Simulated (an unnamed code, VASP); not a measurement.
## One calculation of LiF, two programs

The input INCAR:

```
SYSTEM = LiF
  PREC = Accurate
  ENCUT = 520
  EDIFF = 1E-6
  ISMEAR = 0
  SIGMA = 0.02
  LREAL = .FALSE.
  LASPH = .TRUE.
  NELM = 60
  ALGO = Normal
  ISIF = 2
  LWAVE = .FALSE.
  LCHARG = .FALSE.
  GGA = PS
  NBANDS = 12
```

Contents of KPOINTS:

```
regular mesh
0
G
  10 10 10
  0 0 0
```

The input POSCAR:

```
LiF
1.0
    0.0000000000      2.0660712252      2.0660712252
    2.0660712252      0.0000000000      2.0660712252
    2.0660712252      2.0660712252      0.0000000000
Li F
1 1
Direct
    0.0000000000      0.0000000000      0.0000000000
    0.5000000000      0.5000000000      0.5000000000
```

Input for the unnamed code:

```yaml
crystal:
  lattice:
    - [0.0, 2.0660712252, 2.0660712252]
    - [2.0660712252, 0.0, 2.0660712252]
    - [2.0660712252, 2.0660712252, 0.0]
  atoms:
    - { symbol: Li, position: [0.0, 0.0, 0.0] }
    - { symbol: F, position: [0.5, 0.5, 0.5] }
basis:
  ecutwfc: 420
kpoints:
  mp_grid: { grid: [10, 10, 10] }
hamiltonian:
  xc: pbesol
scf:
  occupations: { method: gaussian, width: 0.02 }
output:
  forces: true
  stress: true
  eigenvalues: true
```

Alike in both runs: task single point; functional PBEsol; k mesh 10 × 10 × 10; occupations gaussian, width 0.02 eV; no spin polarisation.

|  | VASP | unnamed code |
| --- | --- | --- |
| version | VASP 6.6.1 | unnamed code |
| potentials or method | VASP PAW PBE potentials, release 64 (Li_sv, F) | scalar-relativistic, plane waves, PAW |
| plane-wave cutoff (eV) | 520 | 420 |
| valence electrons in the cell | 10 | 10 |

```csv
,VASP,unnamed code,unnamed code less VASP
gap on the k mesh at the Fermi level (eV),8.28,8.28,+0.001
least direct gap on the mesh (eV),8.28,8.28,+0.001
```

VASP's potentials were made for PBE, not for PBEsol. The functional is the same, so the differences come from potentials, cutoffs and numerics.

Noted on VASP's run: the cutoff is under 1.25 times that of the potentials, so the pressure is a little rough.

Time and hardware:

- unnamed code: 1.5 s of wall time on 1 thread (processor not recorded), started by `dft run input.yaml --threads 1 --pin off --max-ram 1331MiB --backend cpu --events-out ev --progress --plain --runs-dir out`.

Each run was timed once on a host shared with other jobs, which can slow it. A run may also have computed things that aren't shown. The unnamed code was a development build. These times show the scale of the cost.
